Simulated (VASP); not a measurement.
A run of VASP 6.6.1 is set up as follows.

Contents of INCAR:

```
PREC     = Accurate       # precision mode
ENCUT    = 500            # plane-wave cutoff, eV
EDIFF    = 1E-7           # SCF threshold, eV
ISMEAR   = 0              # smearing method
SIGMA    = 0.01           # smearing width, eV
LREAL    = False          # projectors in reciprocal space
LASPH    = True           # aspherical terms in the spheres
NELM     = 120            # most SCF steps
ALGO     = Normal         # electronic algorithm
ISIF     = 3              # what is computed and relaxed
LWAVE    = False          # write WAVECAR
LCHARG   = False          # write CHGCAR
GGA      = PE             # functional
IBRION   = 2              # ionic algorithm
NSW      = 80             # ionic steps
EDIFFG   = -0.001         # ionic threshold
GGA_COMPAT= False        
NELMIN   = 4
```

Contents of KPOINTS:

```
regular mesh
0
Gamma
  8 8 8
```

The input POSCAR:

```
CdTe
1.0
    0.0000000000      3.2050000000      3.2050000000
    3.2050000000      0.0000000000      3.2050000000
    3.2050000000      3.2050000000      0.0000000000
Cd Te
1 1
Direct
    0.0000000000      0.0000000000      0.0000000000
    0.2500000000      0.2500000000      0.2500000000
```

Potentials or basis: VASP PAW PBE potentials, release 64 (Cd, Te).

Launch:

```console
$ cat potpaw_PBE.64/Cd/POTCAR potpaw_PBE.64/Te/POTCAR > POTCAR
$ mpirun -np 1 vasp_std > vasp.out
```

What does it give for the relaxed cell?

a = 4.683 Å, b = 4.683 Å, c = 4.683 Å, α = 60.00°, β = 60.00°, γ = 60.00°.

What does it give for the band gap on the k mesh?

0.58 eV.

What does it give for the relaxed volume?

36.30 Å³/atom.

Final structure:
```
CELL_PARAMETERS angstrom
0.00000 3.31108 3.31108
3.31108 0.00000 3.31108
3.31108 3.31108 0.00000
ATOMIC_POSITIONS crystal
Cd 0.00000 0.00000 0.00000
Te 0.25000 0.25000 0.25000
```

Caveat: semilocal functionals underestimate gaps, and a narrow one can read as zero; spin-orbit coupling is left out, which moves the levels of the heavy elements. PBE usually gives volumes a little too large and moduli too small.

Run time: the PBE cell relaxation behind this (2 atoms in its input) took 3 min of wall time on one MPI rank of Intel Xeon (Emerald Rapids). The host was shared with other jobs.
